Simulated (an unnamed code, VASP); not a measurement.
Two plane-wave programs on SiO2

```
CELL_PARAMETERS angstrom
2.68659 -0.00051 -0.03885
-1.34267 2.32717 0.02798
-1.16859 -0.82187 9.19206
ATOMIC_POSITIONS crystal
Si 0.83194 0.41711 0.24930
Si 0.16806 0.58289 0.75070
O 0.43343 0.71666 0.14959
O 0.23051 0.11756 0.34906
O 0.56657 0.28334 0.85041
O 0.76949 0.88244 0.65094
```

Alike in both runs: task single point; functional PBE; dispersion D3(BJ); k mesh 10 × 10 × 4; no spin polarisation.

|  | VASP | unnamed code |
| --- | --- | --- |
| version | VASP 6.6.1 | unnamed code |
| potentials or method | VASP PAW PBE potentials, release 64 (Si, O) | scalar-relativistic, plane waves, PAW |
| plane-wave cutoff (eV) | 600 | 420 |
| occupations | fermi-dirac, width 0.02 eV | fermi-dirac, width 0.005 eV |
| valence electrons in the cell | 32 | 32 |

The unnamed code gave:

| Property | Result |
| --- | --- |
| gap on the k mesh at the Fermi level (eV) | 6.15 |
| pressure (GPa) | 0.0 |
| traceless stress, the component that is largest in VASP (GPa) | 0.00 |
| rms of the force components (eV/Å) | 0.000 |

Task: Estimate VASP's values.

Result: gap on the k mesh at the Fermi level (eV): 6.13; pressure (GPa): 0.2; traceless stress, the component that is largest in VASP (GPa): -0.62; rms of the force components (eV/Å): 0.005.

Atom by atom the forces differ by 0.005 eV/Å (rms over components).

Cost of the runs:

- unnamed code: 6.2 s of wall time on 1 thread of an Intel Xeon 6975P-C (Granite Rapids), started by `dft run input.yaml --threads 1 --pin off --max-ram 2560MiB --backend cpu --events-out ev --progress --plain --runs-dir out`.

Each run was timed once on a shared host, so it is rough. A time includes anything else that the run computed. The unnamed code was a development build.
